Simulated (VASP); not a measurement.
# Ru (P6_3/mmc) in VASP: single point with PBE

Aim: the single point of Ru with PBE.

Program: VASP 6.6.1. These are calculated values, not measurements. Logs are shortened: lines on timing, memory, paths and dates and some standing lists are left out, and cuts for length are marked.

## (1) The cell of the first run

It takes space group P6_3/mmc (No. 194, hexagonal). The conventional cell has a = 2.720 Å, b = 2.720 Å, c = 4.297 Å, α = 90.00°, β = 90.00°, γ = 120.00°. Within 3.5 Å of Ru (site symmetry -6m2) lie 12 Ru at 2.66 to 2.72 Å.

## (2) Single point, PBE

Input file INCAR:

```
SYSTEM = Ru
PREC = Accurate
ENCUT = 500
EDIFF = 1E-6
ISMEAR = 0
SIGMA = 0.1
LREAL = .FALSE.
LASPH = .TRUE.
NELM = 120
ALGO = Normal
ISIF = 2
LWAVE = .FALSE.
LCHARG = .TRUE.
GGA = PE
LELF = .TRUE.
LVHAR = .TRUE.
NBANDS = 21
GGA_COMPAT = .FALSE.
```

Input file KPOINTS:

```
regular mesh
0
G
  18 18 10
  0 0 0
```

Input file POSCAR:

```
Ru
1.0
    2.7198287511      0.0000000000      0.0000000000
   -1.3599143756      2.3554407924      0.0000000000
    0.0000000000      0.0000000000      4.2967647717
Ru
2
Direct
    0.3333333333      0.6666666667      0.2500000000
    0.6666666667      0.3333333333      0.7500000000
```

Potentials or basis: VASP PAW PBE potentials, release 64 (Ru_pv).

Launch:

```bash
$ cat potpaw_PBE.64/Ru_pv/POTCAR > POTCAR
$ mpirun -np 1 vasp_std > vasp.out
```

OUTCAR:

```text
SYSTEM = Ru
   PREC = Accurate
   ENCUT = 500
   EDIFF = 1E-6
   ISMEAR = 0
   LREAL = .FALSE.
   LASPH = .TRUE.
   NELM = 120
   ISIF = 2
   GGA = PE

 ion  position               nearest neighbor table
   1  0.333  0.667  0.250-   2 2.66   2 2.66   2 2.66   2 2.66   2 2.66   2 2.66
   2  0.667  0.333  0.750-   1 2.66   1 2.66   1 2.66   1 2.66   1 2.66   1 2.66

  LATTYP: Found a hexagonal cell.
 ALAT       =     2.7198287511
 C/A-ratio  =     1.5797923932

  Lattice vectors:

 A1 = (   2.7198287511,   0.0000000000,   0.0000000000)
 A2 = (  -1.3599143756,   2.3554407924,   0.0000000000)
 A3 = (   0.0000000000,   0.0000000000,   4.2967647717)

Analysis of symmetry for initial positions (statically):
=====================================================================
 Subroutine PRICEL returns:
 Original cell was already a primitive cell.

 Routine SETGRP: Setting up the symmetry group for a
 hexagonal supercell.

 Subroutine GETGRP returns: Found 24 space group operations
 (whereof 12 operations were pure point group operations)
 out of a pool of 24 trial point group operations.

The static configuration has the point symmetry D_3d.
 The point group associated with its full space group is D_6h.

Analysis of symmetry for dynamics (positions and initial velocities):
=====================================================================
 Subroutine PRICEL returns:
 Original cell was already a primitive cell.

 Routine SETGRP: Setting up the symmetry group for a
 hexagonal supercell.

 Subroutine GETGRP returns: Found 24 space group operations
 (whereof 12 operations were pure point group operations)
 out of a pool of 24 trial point group operations.

The dynamic configuration has the point symmetry D_3d.
 The point group associated with its full space group is D_6h.

 Subroutine INISYM returns: Found 24 space group operations
 (whereof 12 operations are pure point group operations),
 and found     1 'primitive' translations

----------------------------------------------------------------------------------------

                                     Primitive cell

  volume of cell :      27.5268

  direct lattice vectors                    reciprocal lattice vectors
     2.719828751  0.000000000  0.000000000     0.367670207  0.212274493  0.000000000
    -1.359914376  2.355440792  0.000000000     0.000000000  0.424548986  0.000000000
     0.000000000  0.000000000  4.296764772     0.000000000  0.000000000  0.232733243

  length of vectors
     2.719828751  2.719828751  4.296764772     0.424548986  0.424548986  0.232733243

  position of ions in fractional coordinates (direct lattice)
     0.333333333  0.666666667  0.250000000
     0.666666667  0.333333333  0.750000000

  ion indices of the primitive-cell ions
   primitive index   ion index
                 1           1
                 2           2

----------------------------------------------------------------------------------------

 KPOINTS: regular mesh

Automatic generation of k-mesh.
 Grid dimensions read from file:
 generate k-points for:   18   18   10

 Generating k-lattice:

  Cartesian coordinates                     Fractional coordinates (reciprocal lattice)
     0.020426123  0.011793027  0.000000000     0.055555556  0.000000000  0.000000000
     0.000000000  0.023586055  0.000000000     0.000000000  0.055555556  0.000000000
     0.000000000  0.000000000  0.023273324     0.000000000  0.000000000  0.100000000

  Length of vectors
     0.023586055  0.023586055  0.023273324

  Shift w.r.t. Gamma in fractional coordinates (k-lattice)
     0.000000000  0.000000000  0.000000000

 Subroutine IBZKPT returns following result:
 ===========================================

 Found    222 irreducible k-points:

 Following reciprocal coordinates:
            Coordinates               Weight
  0.000000  0.000000  0.000000      1.000000
  0.055556  0.000000  0.000000      6.000000
  0.111111  0.000000  0.000000      6.000000
  0.166667  0.000000  0.000000      6.000000
  0.222222  0.000000  0.000000      6.000000
  0.277778  0.000000  0.000000      6.000000
[... 16 lines left out ...]
  0.333333  0.111111  0.000000     12.000000
  0.388889  0.111111  0.000000     12.000000
 [... further k-points ...]
   k-points           NKPTS =    222   k-points in BZ     NKDIM =    222   number of bands    NBANDS=     21
   number of dos      NEDOS =    301   number of ions     NIONS =      2
   total plane-waves  NPLWV =  12800
   dimension x,y,z NGX =    20 NGY =   20 NGZ =   32
   dimension x,y,z NGXF=    40 NGYF=   40 NGZF=   64
   ions per type =               2
   NGX,Y,Z   is equivalent  to a cutoff of  12.22, 12.22, 12.38 a.u.
   NGXF,Y,Z  is equivalent  to a cutoff of  24.45, 24.45, 24.76 a.u.
 SYSTEM =  Ru
   PREC   = accura    normal or accurate (medium, high low for compatibility)
   ISTART =      0    job   : 0-new  1-cont  2-samecut
   ICHARG =      2    charge: 1-file 2-atom 10-const
   ISPIN  =      1    spin polarized calculation?
   LNONCOLLINEAR =      F non collinear calculations
   LSORBIT =      F    spin-orbit coupling
   LASPH  =      T    aspherical Exc in radial PAW
   ENCUT  =  500.0 eV  36.75 Ry    6.06 a.u.   4.96  4.96  7.83*2*pi/ulx,y,z
   NELM   =    120;   NELMIN=  2; NELMDL= -5     # of ELM steps
   EDIFF  = 0.1E-05   stopping-criterion for ELM
   LREAL  =      F    real-space projection
   EDIFFG = 0.1E-04   stopping-criterion for IOM
   NSW    =      0    number of steps for IOM
   IBRION =     -1    ionic relax: 0-MD 1-quasi-New 2-CG
   NFREE  =      0    steps in history (QN), initial steepest desc. (CG)
   ISIF   =      2    stress and relaxation
   ISYM   =      2    0-nonsym 1-usesym 2-fastsym
   POTIM  = 0.5000    time-step for ionic-motion
   TEBEG  =    0.0;   TEEND  =   0.0 temperature during run
   PSTRESS=    0.0 pullay stress
   NELECT =      28.0000    total number of electrons
   NUPDOWN=      -1.0000    fix difference up-down
   EMIN   =  10.00;   EMAX   =-10.00  energy-range for DOS
   EFERMI =   0.00;   METHOD = LEGACY
   ISMEAR =     0;   SIGMA  =   0.10  broadening in eV -4-tet -1-fermi 0-gaus
   EFERMI_NEDOS =   21; number of points for ismear=-14 and -15
   IALGO  =     38    algorithm
   IMIX   =      4    mixing-type and parameters
     AMIX     =   0.40;   BMIX     =  1.00
     AMIX_MAG =   1.60;   BMIX_MAG =  1.00
  volume/ion in A,a.u.               =      13.76        92.88
  Fermi-wavevector in a.u.,A,eV,Ry     =   1.646427  3.111295 36.881596  2.710721
  Thomas-Fermi vector in A             =   2.736057
   LORBIT       =      0    0 simple, 1 ext, 2 COOP (PROOUT), +10 PAW based schemes
   GGA     = PE    functional components
   LHFCALC =     F    Hartree Fock is set to
   AEXX    =    0.0000 exact exchange contribution
   IVDW    =     0    specifies the selected vdW correction
   LEPSILON=     F    determine dielectric tensor
   LRPA    =     F    only Hartree local field effects (RPA)
 non-spin polarized calculation
 Gauss-broadening in eV      SIGMA  =   0.10
  energy-cutoff  :      500.00
  volume of cell :       27.53
 maximum number of plane-waves:       732
 NGX is ok and might be reduce to    20

 number of electron      28.0000013 magnetization

 Free energy of the ion-electron system (eV)
  ---------------------------------------------------
  ext. energy  EPLUGINS =         0.00000000
  ---------------------------------------------------
  free energy    TOTEN  =       -18.47176006 eV

  energy without entropy =      -18.46244807  energy(sigma->0) =      -18.46710407

 E-fermi :  12.5868     XC(G=0): -14.0348

 val. band max:       12.5842843992   @ k =   0.1667   0.1111   0.3000
 cond. band min:      12.5892115198   @ k =   0.4444   0.1111   0.5000
 fundamental gap:      0.0049271206
 Fermi energy:        12.5867517663

 k-point     1 :       0.0000    0.0000    0.0000
  band No.  band energies     occupation
      1     -31.0054      2.00000
      2     -30.1122      2.00000
      3     -30.1122      2.00000
      4     -29.9477      2.00000
      5     -29.9477      2.00000
      6     -29.9083      2.00000
[... 13 lines left out ...]
     20      23.0339      0.00000
     21      23.0473      0.00000

 k-point     2 :       0.0556    0.0000    0.0000
  band No.  band energies     occupation
      1     -30.9953      2.00000
      2     -30.1336      2.00000
      3     -30.1195      2.00000
      4     -29.9701      2.00000
      5     -29.9506      2.00000
      6     -29.9130      2.00000
[... 13 lines left out ...]
     20      23.0339      0.00000
     21      23.0465      0.00000

 k-point     3 :       0.1111    0.0000    0.0000
  band No.  band energies     occupation
      1     -30.9656      2.00000
      2     -30.1951      2.00000
      3     -30.1401      2.00000
      4     -30.0339      2.00000
      5     -29.9593      2.00000
      6     -29.9272      2.00000
[... 13 lines left out ...]
     20      23.0338      0.00000
     21      23.0444      0.00000

 k-point     4 :       0.1667    0.0000    0.0000
  band No.  band energies     occupation
      1     -30.9181      2.00000
      2     -30.2894      2.00000
      3     -30.1709      2.00000
      4     -30.1300      2.00000
      5     -29.9732      2.00000
      6     -29.9509      2.00000
[... 13 lines left out ...]
     20      23.0337      0.00000
     21      23.0420      0.00000

 k-point     5 :       0.2222    0.0000    0.0000
  band No.  band energies     occupation
      1     -30.8558      2.00000
      2     -30.4051      2.00000
      3     -30.2451      2.00000
      4     -30.2075      2.00000
      5     -29.9912      2.00000
      6     -29.9839      2.00000
[... 13 lines left out ...]
     20      23.0337      0.00000
     21      23.0398      0.00000
[... 382 lines left out ...]
     20      23.0336      0.00000
     21      23.0384      0.00000

 k-point    22 :       0.2778    0.1111    0.0000
  band No.  band energies     occupation
      1     -30.6819      2.00000
      2     -30.6311      2.00000
      3     -30.5028      2.00000
      4     -30.2931      2.00000
      5     -30.0891      2.00000
      6     -30.0787      2.00000
[... 13 lines left out ...]
     20      23.0327      0.00000
     21      23.0348      0.00000

 k-point    23 :       0.3333    0.1111    0.0000
  band No.  band energies     occupation
      1     -30.7193      2.00000
      2     -30.6070      2.00000
      3     -30.5623      2.00000
      4     -30.3381      2.00000
      5     -30.1414      2.00000
      6     -30.0988      2.00000
[... 13 lines left out ...]
     20      23.0335      0.00000
     21      23.2934      0.00000

 k-point    24 :       0.3889    0.1111    0.0000
  band No.  band energies     occupation
      1     -30.7766      2.00000
      2     -30.6011      2.00000
      3     -30.5462      2.00000
      4     -30.3670      2.00000
      5     -30.1873      2.00000
      6     -30.1118      2.00000
[... 13 lines left out ...]
     20      23.0330      0.00000
     21      23.6423      0.00000

 [... further k-points ...]

------------------------ aborting loop because EDIFF is reached ----------------------------------------

  FORCE on cell =-STRESS in cart. coord.  units (eV):
  Direction    XX          YY          ZZ          XY          YZ          ZX
  --------------------------------------------------------------------------------------
  -------------------------------------------------------------------------------------
  Total       -0.0063528     -0.0063528     -0.0078191      0.0000000      0.0000000     -0.0000000
  in kB       -0.3697588     -0.3697588     -0.4551044      0.0000000      0.0000000     -0.0000000
  external PRESSURE =      -0.3982073 kB  Pullay stress =       0.0000000 kB

 VOLUME and BASIS-vectors are now :
 -----------------------------------------------------------------------------
  energy-cutoff  :      500.00
  volume of cell :       27.53
      direct lattice vectors                 reciprocal lattice vectors
     2.719828751  0.000000000  0.000000000     0.367670207  0.212274493  0.000000000
    -1.359914376  2.355440792  0.000000000     0.000000000  0.424548986  0.000000000
     0.000000000  0.000000000  4.296764772     0.000000000  0.000000000  0.232733243

 POSITION                                       TOTAL-FORCE (eV/Angst)
 -----------------------------------------------------------------------------------
     -0.00000      1.57029      1.07419         0.000000     -0.000000      0.000000
      1.35991      0.78515      3.22257        -0.000000      0.000000      0.000000
 -----------------------------------------------------------------------------------
    total drift:                               -0.000000      0.000000     -0.000000

  FREE ENERGIE OF THE ION-ELECTRON SYSTEM (eV)
  ---------------------------------------------------
  free  energy   TOTEN  =       -18.4717600640 eV

  energy  without entropy=      -18.4624480746  energy(sigma->0) =      -18.46710407
```

It took 80 s on 1 thread of Intel Xeon (Emerald Rapids), shared host; peak memory 0.21 GiB.

Results:

- Free energy: -18.4718 eV
- Pressure: 0.0 GPa
- Band gap on the k mesh: zero (bands 14 and 15 overlap by 3.07 eV)
